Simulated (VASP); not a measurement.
Input of a VASP 6.6.1 run:

The input INCAR:

```
SYSTEM = CaO
PREC = Accurate
ENCUT = 520
EDIFF = 1E-6
ISMEAR = -1
SIGMA = 0.06122561905347299
LREAL = .FALSE.
LASPH = .TRUE.
NELM = 60
ALGO = Normal
ISIF = 2
LWAVE = .FALSE.
LCHARG = .TRUE.
GGA = PE
LELF = .TRUE.
LVHAR = .TRUE.
NBANDS = 15
```

KPOINTS

```
Automatic mesh
0
G
  39 39 39
  0 0 0
```

File POSCAR:

```
CaO
1.0
    0.0000000000      2.4473654209      2.4473654209
    2.4473654209      0.0000000000      2.4473654209
    2.4473654209      2.4473654209      0.0000000000
Ca O
1 1
Direct
    0.0000000000      0.0000000000      0.0000000000
    0.5000000000      0.5000000000      0.5000000000
```

Potentials or basis: VASP PAW PBE potentials, release 64 (Ca_sv, O).

The run is started by

```bash
$ cat potpaw_PBE.64/Ca_sv/POTCAR potpaw_PBE.64/O/POTCAR > POTCAR
$ mpirun -np 1 vasp_std > vasp.out
```

**Question.** Estimate the pressure.

**Answer.** -3.4 GPa.

**Question.** Predict the band gap on the k mesh.

**Answer.** 3.65 eV (least direct gap 4.03 eV).

Caveat: the cell stands under tension; an odd mesh through Γ misses points on the zone boundary, where band edges can lie.

The PBE single point behind this (2 atoms in its input) took 7.8 min (wall time) on one MPI rank of Intel Xeon Platinum 8488C (Sapphire Rapids). The host was shared with other jobs.
